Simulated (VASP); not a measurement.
# Si4S (R-3m) in VASP: relaxation of cell and atoms with PBE

Aim: the relaxation of cell and atoms of Si4S with PBE.

All numbers are computed with VASP 6.6.1; they aren't measurements. Logs are shortened: lines on timing, memory, paths and dates and some standing lists are left out, and cuts for length are marked.

## (1) The cell of the first run

It takes space group R-3m (No. 166, trigonal). The conventional cell has a = 4.606 Å, b = 4.606 Å, c = 13.906 Å, α = 90.00°, β = 90.00°, γ = 120.00°. Si (site symmetry 2/m) has 6 Si at 2.30 Å and 2 S at 2.67 Å within 3.0 Å. Within 3.0 Å of Si (site symmetry -3m) lie 6 Si at 2.30 Å. Within 3.6 Å of S (site symmetry -3m) lie 12 Si at 2.67 to 3.53 Å.

The cell was generated, and may not be a known phase.

## (2) Relaxation of cell and atoms, PBE

The input, INCAR:

```
  ALGO = Normal
  EDIFF = 1E-7
  EDIFFG = -0.08
  ENCUT = 500
  GGA = PE
  GGA_COMPAT = False
  IBRION = 2
  ISIF = 3
  ISMEAR = 0
  LASPH = True
  LCHARG = False
  LREAL = False
  LWAVE = False
  NELM = 120
  NELMIN = 4
  NSW = 36
  PREC = Accurate
  SIGMA = 0.2
```

The input, KPOINTS:

```
k-points
0
Gamma
  4 4 4
```

The input, POSCAR:

```
Si4S
1.0
    2.3029054900      1.3295831100      4.6353939800
   -2.3029054900      1.3295831100      4.6353939800
    0.0000000000     -2.6591662100      4.6353939800
Si S
4 1
Direct
    0.5000000000      0.5000000000      0.0000000000
    0.0000000000      0.5000000000      0.5000000000
    0.5000000000      0.0000000000      0.5000000000
    0.0000000000      0.0000000000      0.0000000000
    0.5000000000      0.5000000000      0.5000000000
```

Potentials or basis: VASP PAW PBE potentials, release 64 (Si, S).

The run is started by

```
$ cat potpaw_PBE.64/Si/POTCAR potpaw_PBE.64/S/POTCAR > POTCAR
$ mpirun -np 1 vasp_std > vasp.out
```

OUTCAR:

```text
EDIFF = 1E-7
   EDIFFG = -0.08
   ENCUT = 500
   GGA = PE
   IBRION = 2
   ISIF = 3
   ISMEAR = 0
   LASPH = True
   LREAL = False
   NELM = 120
   NELMIN = 4
   NSW = 36
   PREC = Accurate

 ion  position               nearest neighbor table
   1  0.500  0.500  0.000-   4 2.30   4 2.30   3 2.30   2 2.30   2 2.30   3 2.30   5 2.67   5 2.67

   2  0.000  0.500  0.500-   3 2.30   3 2.30   1 2.30   4 2.30   1 2.30   4 2.30   5 2.67   5 2.67

   3  0.500  0.000  0.500-   2 2.30   2 2.30   1 2.30   1 2.30   4 2.30   4 2.30   5 2.67   5 2.67

   4  0.000  0.000  0.000-   1 2.30   1 2.30   2 2.30   2 2.30   3 2.30   3 2.30
   5  0.500  0.500  0.500-   1 2.67   1 2.67   3 2.67   2 2.67   3 2.67   2 2.67

  LATTYP: Found a trigonal (rhomboedric) cell.
 ALAT       =     5.3439725198
 COS(alpha) =     0.6285898273

  Lattice vectors:

 A1 = (   2.3029054900,   1.3295831100,   4.6353939800)
 A2 = (  -2.3029054900,   1.3295831100,   4.6353939800)
 A3 = (   0.0000000000,  -2.6591662100,   4.6353939800)

Analysis of symmetry for initial positions (statically):
=====================================================================
 Subroutine PRICEL returns:
 Original cell was already a primitive cell.

 Routine SETGRP: Setting up the symmetry group for a
 trigonal (rhombohedral) supercell.

 Subroutine GETGRP returns: Found 12 space group operations
 (whereof 12 operations were pure point group operations)
 out of a pool of 12 trial point group operations.

The static configuration has the point symmetry D_3d.

Analysis of symmetry for dynamics (positions and initial velocities):
=====================================================================
 Subroutine PRICEL returns:
 Original cell was already a primitive cell.

 Routine SETGRP: Setting up the symmetry group for a
 trigonal (rhombohedral) supercell.

 Subroutine GETGRP returns: Found 12 space group operations
 (whereof 12 operations were pure point group operations)
 out of a pool of 12 trial point group operations.

The dynamic configuration has the point symmetry D_3d.

 Subroutine INISYM returns: Found 12 space group operations
 (whereof 12 operations are pure point group operations),
 and found     1 'primitive' translations

----------------------------------------------------------------------------------------

                                     Primitive cell

  volume of cell :      85.1588

  direct lattice vectors                    reciprocal lattice vectors
     2.302905490  1.329583110  4.635393980     0.217117030  0.125352575  0.071910464
    -2.302905490  1.329583110  4.635393980    -0.217117030  0.125352575  0.071910464
     0.000000000 -2.659166210  4.635393980     0.000000000 -0.250705151  0.071910464

  length of vectors
     5.343972520  5.343972520  5.343972519     0.260814470  0.260814470  0.260814470

  position of ions in fractional coordinates (direct lattice)
     0.500000000  0.500000000  1.000000000
     0.000000000  0.500000000  0.500000000
     0.500000000  0.000000000  0.500000000
     0.000000000  0.000000000  0.000000000
     0.500000000  0.500000000  0.500000000

  ion indices of the primitive-cell ions
   primitive index   ion index
                 1           1
                 2           2
                 3           3
                 4           4
                 5           5

----------------------------------------------------------------------------------------

 KPOINTS: k-points

Automatic generation of k-mesh.
 Grid dimensions read from file:
 generate k-points for:    4    4    4

 Generating k-lattice:

  Cartesian coordinates                     Fractional coordinates (reciprocal lattice)
     0.054279257  0.031338144  0.017977616     0.250000000  0.000000000 -0.000000000
    -0.054279257  0.031338144  0.017977616     0.000000000  0.250000000 -0.000000000
     0.000000000 -0.062676288  0.017977616    -0.000000000 -0.000000000  0.250000000

  Length of vectors
     0.065203617  0.065203617  0.065203617

  Shift w.r.t. Gamma in fractional coordinates (k-lattice)
     0.000000000  0.000000000  0.000000000

 Subroutine IBZKPT returns following result:
 ===========================================

 Found     13 irreducible k-points:

 Following reciprocal coordinates:
            Coordinates               Weight
  0.000000  0.000000  0.000000      1.000000
  0.250000 -0.000000  0.000000      6.000000
  0.500000 -0.000000  0.000000      3.000000
  0.250000  0.250000  0.000000      6.000000
  0.500000  0.250000 -0.000000     12.000000
 -0.250000  0.250000  0.000000      6.000000
  0.500000  0.500000  0.000000      3.000000
  0.250000  0.250000  0.250000      2.000000
  0.500000  0.250000  0.250000      6.000000
 -0.250000  0.250000  0.250000      6.000000
  0.500000  0.500000  0.250000      6.000000
 -0.250000  0.500000  0.250000      6.000000
  0.500000  0.500000  0.500000      1.000000
   k-points           NKPTS =     13   k-points in BZ     NKDIM =     13   number of bands    NBANDS=     15
   number of dos      NEDOS =    301   number of ions     NIONS =      5
   total plane-waves  NPLWV =  64000
   dimension x,y,z NGX =    40 NGY =   40 NGZ =   40
   dimension x,y,z NGXF=    80 NGYF=   80 NGZF=   80
   ions per type =               4   1
   NGX,Y,Z   is equivalent  to a cutoff of  12.44, 12.44, 12.44 a.u.
   NGXF,Y,Z  is equivalent  to a cutoff of  24.89, 24.89, 24.89 a.u.
 SYSTEM =  unknown system
   PREC   = accura    normal or accurate (medium, high low for compatibility)
   ISTART =      0    job   : 0-new  1-cont  2-samecut
   ICHARG =      2    charge: 1-file 2-atom 10-const
   ISPIN  =      1    spin polarized calculation?
   LNONCOLLINEAR =      F non collinear calculations
   LSORBIT =      F    spin-orbit coupling
   LASPH  =      T    aspherical Exc in radial PAW
   ENCUT  =  500.0 eV  36.75 Ry    6.06 a.u.   9.74  9.74  9.74*2*pi/ulx,y,z
   NELM   =    120;   NELMIN=  4; NELMDL= -5     # of ELM steps
   EDIFF  = 0.1E-06   stopping-criterion for ELM
   LREAL  =      F    real-space projection
   EDIFFG = -.8E-01   stopping-criterion for IOM
   NSW    =     36    number of steps for IOM
   IBRION =      2    ionic relax: 0-MD 1-quasi-New 2-CG
   NFREE  =      1    steps in history (QN), initial steepest desc. (CG)
   ISIF   =      3    stress and relaxation
   ISYM   =      2    0-nonsym 1-usesym 2-fastsym
   POTIM  = 0.5000    time-step for ionic-motion
   TEBEG  =    0.0;   TEEND  =   0.0 temperature during run
   PSTRESS=    0.0 pullay stress
   NELECT =      22.0000    total number of electrons
   NUPDOWN=      -1.0000    fix difference up-down
   EMIN   =  10.00;   EMAX   =-10.00  energy-range for DOS
   EFERMI =   0.00;   METHOD = LEGACY
   ISMEAR =     0;   SIGMA  =   0.20  broadening in eV -4-tet -1-fermi 0-gaus
   EFERMI_NEDOS =   21; number of points for ismear=-14 and -15
   IALGO  =     38    algorithm
   IMIX   =      4    mixing-type and parameters
     AMIX     =   0.40;   BMIX     =  1.00
     AMIX_MAG =   1.60;   BMIX_MAG =  1.00
  volume/ion in A,a.u.               =      17.03       114.94
  Fermi-wavevector in a.u.,A,eV,Ry     =   1.042652  1.970326 14.791198  1.087122
  Thomas-Fermi vector in A             =   2.177326
   LORBIT       =      0    0 simple, 1 ext, 2 COOP (PROOUT), +10 PAW based schemes
   GGA     = PE    functional components
   LHFCALC =     F    Hartree Fock is set to
   AEXX    =    0.0000 exact exchange contribution
   IVDW    =     0    specifies the selected vdW correction
   LEPSILON=     F    determine dielectric tensor
   LRPA    =     F    only Hartree local field effects (RPA)
 conjugate gradient relaxation of ions
 non-spin polarized calculation
 Gauss-broadening in eV      SIGMA  =   0.20
  energy-cutoff  :      500.00
  volume of cell :       85.16
 maximum number of plane-waves:      2183
 NGX is ok and might be reduce to    40

--------------------------------------- Ionic step        1  -------------------------------------------

 number of electron      22.0000000 magnetization

 Free energy of the ion-electron system (eV)
  ---------------------------------------------------
  ext. energy  EPLUGINS =         0.00000000
  ---------------------------------------------------
  free energy    TOTEN  =       -21.46892353 eV

  energy without entropy =      -21.43424274  energy(sigma->0) =      -21.45158313

------------------------ aborting loop because EDIFF is reached ----------------------------------------

  FORCE on cell =-STRESS in cart. coord.  units (eV):
  Direction    XX          YY          ZZ          XY          YZ          ZX
  --------------------------------------------------------------------------------------
  -------------------------------------------------------------------------------------
  Total       14.3896351     14.3896352     -0.7132814     -0.0000000     -0.0000000      0.0000000
  in kB      270.7265555    270.7265563    -13.4196735     -0.0000000     -0.0000000      0.0000000
  external PRESSURE =     176.0111461 kB  Pullay stress =       0.0000000 kB
[... 98 lines left out ...]
  FREE ENERGIE OF THE ION-ELECTRON SYSTEM (eV)
  ---------------------------------------------------
  free  energy   TOTEN  =       -22.5357383678 eV

  energy  without entropy=      -22.4484882065  energy(sigma->0) =      -22.49211329

[... ionic steps 4 to 7 ...]

--------------------------------------- Ionic step        8  -------------------------------------------

 number of electron      22.0000000 magnetization

------------------------ aborting loop because EDIFF is reached ----------------------------------------

  FORCE on cell =-STRESS in cart. coord.  units (eV):
  Direction    XX          YY          ZZ          XY          YZ          ZX
  --------------------------------------------------------------------------------------
  -------------------------------------------------------------------------------------
  Total        2.2113927      2.2113927      2.0797080      0.0000000      0.0000000     -0.0000000
  in kB       39.6322068     39.6322070     37.2721757      0.0000000      0.0000000     -0.0000000
  external PRESSURE =      38.8455298 kB  Pullay stress =       0.0000000 kB
[... 63 lines left out ...]
  energy  without entropy=      -22.5826578207  energy(sigma->0) =      -22.63171098

--------------------------------------- Ionic step       10  -------------------------------------------

 number of electron      22.0000001 magnetization

 Free energy of the ion-electron system (eV)
  ---------------------------------------------------
  ext. energy  EPLUGINS =         0.00000000
  ---------------------------------------------------
  free energy    TOTEN  =       -22.69808768 eV

  energy without entropy =      -22.59476932  energy(sigma->0) =      -22.64642850

 E-fermi :   6.3279     XC(G=0):  -9.6624

 val. band max:        6.3271413738   @ k =   0.2500  -0.0000   0.0000
 cond. band min:       6.3726518321   @ k =   0.5000   0.5000   0.2500
 fundamental gap:      0.0455104583
 Fermi energy:         6.3279153462

 k-point     1 :       0.0000    0.0000    0.0000
  band No.  band energies     occupation
      1      -8.5637      2.00000
      2      -3.7748      2.00000
      3      -1.3941      2.00000
      4       0.6583      2.00000
      5       0.6583      2.00000
      6       1.1871      2.00000
      7       1.1871      2.00000
      8       2.0045      2.00000
      9       2.5624      2.00000
     10       3.0692      2.00000
     11       3.0692      2.00000
     12       7.3625      0.00000
     13       8.5091      0.00000
     14       9.4477      0.00000
     15       9.4477      0.00000
[... 246 lines left out ...]
  FREE ENERGIE OF THE ION-ELECTRON SYSTEM (eV)
  ---------------------------------------------------
  free  energy   TOTEN  =       -22.6980876760 eV

  energy  without entropy=      -22.5947693246  energy(sigma->0) =      -22.64642850

 reached required accuracy - stopping structural energy minimisation
```

Run time: 5.6 min. Hardware: 1 thread of Intel Xeon (Emerald Rapids), shared host; peak memory 0.24 GiB.

What came out:

| Quantity | Value |
| --- | --- |
| Free energy | -22.6981 eV |
| Relaxed volume | 19.19 Å³/atom |
| Relaxed cell | a = 5.117 Å, b = 5.117 Å, c = 5.117 Å, α = 60.57°, β = 60.57°, γ = 60.57° |
| Space group after relaxing (to 0.1 Å) | R-3m (No. 166) |
| Energy gained by relaxing | 245.8 meV/atom |
| Ionic steps | 10 |
| Pressure after relaxing | 0.1 GPa |
| Band gap on the k mesh | zero (bands 11 and 12 overlap by 1.00 eV) |

Stress tensor (GPa, compression positive):
```
 0.47  0.00  0.00
 0.00  0.47  0.00
 0.00  0.00 -0.62
```

The path:
```
step  energy change (eV)  largest force (eV/Å)  pressure (GPa)  volume (Å³)
   1              0.0000                0.0000           17.60        85.16
   2             -0.9692                0.0000           -4.45       109.69
   3             -1.0668                0.0000           -1.03       100.88
   4             -1.0703                0.0000           -1.85       102.47
   5             -1.0705                0.0000           -1.67       102.11
   6             -1.1442                0.0000           -0.96        99.69
   7             -1.2016                0.0000            0.21        96.31
   8             -1.1667                0.0000            3.88        89.40
   9             -1.2118                0.0000            1.12        94.23
  10             -1.2292                0.0000            0.11        95.94
```

Final structure:
```xyz
5
Lattice="2.5803 1.4898 4.1597 -2.5803 1.4898 4.1597 0.0000 -2.9795 4.1597" Properties=species:S:1:pos:R:3 pbc="T T T"
Si    0.0000    1.4898    4.1597
Si   -1.2902   -0.7449    4.1597
Si   -1.2902    0.7449    8.3195
Si    0.0000   -2.9795    4.1597
S     0.0000    0.0000    6.2396
```

Caveat: the k points lie up to 0.37 Å⁻¹ apart in the final cell, too coarse for converged energies and pressures of a metal.

The gap in the log of VASP goes by the Fermi energy; the results here count the filled bands.